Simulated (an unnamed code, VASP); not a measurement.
# Two plane-wave programs on Ag

```
CELL_PARAMETERS angstrom
-1.69319 1.69319 1.57224
1.69319 -1.69319 1.57224
1.69319 1.69319 -1.57224
ATOMIC_POSITIONS crystal
Ag 0.00000 0.00000 0.00000
```

Change from the starting cell: strain +0.050 along x and y, -0.025 along z, atoms carried along.

Alike in both runs: task single point; functional PBEsol; k mesh 26 × 26 × 26; occupations gaussian, width 0.15 eV; no spin polarisation.

```csv
,VASP,unnamed code
version,VASP 6.6.1,unnamed code
potentials or method,"VASP PAW PBE potentials, release 64 (Ag)","scalar-relativistic, plane waves, PAW"
plane-wave cutoff (eV),520,420
valence electrons in the cell,11,19
```

The unnamed code gave:

- gap on the k mesh at the Fermi level (eV): none
- pressure (GPa): -6.8
- traceless stress, the component that is largest in VASP (GPa): -0.32

Problem. Which values does VASP return?

Solution. gap on the k mesh at the Fermi level (eV): none; pressure (GPa): -6.9; traceless stress, the component that is largest in VASP (GPa): -0.32.

VASP's potentials were made for PBE, not for PBEsol. A gap of «none» marks a metal or a gap that the smearing closes. VASP's potentials hold 11 valence electrons a cell and the unnamed code's 19, so a difference there can come from the potentials and not from the codes.

Time and hardware:

|  | VASP | unnamed code |
| --- | --- | --- |
| wall time | not given | 6.2 s |
| run on | 1 core | 2 threads |
| processor | Intel Xeon 6975P-C (Granite Rapids) | Intel Xeon 6975P-C (Granite Rapids) |
| launch command | `mpirun -np 1 vasp_std > vasp.out` | `dft run input.yaml --threads 2 --pin off --max-ram 5120MiB --backend cpu --events-out ev --progress --plain --runs-dir out` |

Each run was timed once on a host shared with other jobs, which can slow it. A run may also have computed things that aren't shown. The unnamed code was a development build.
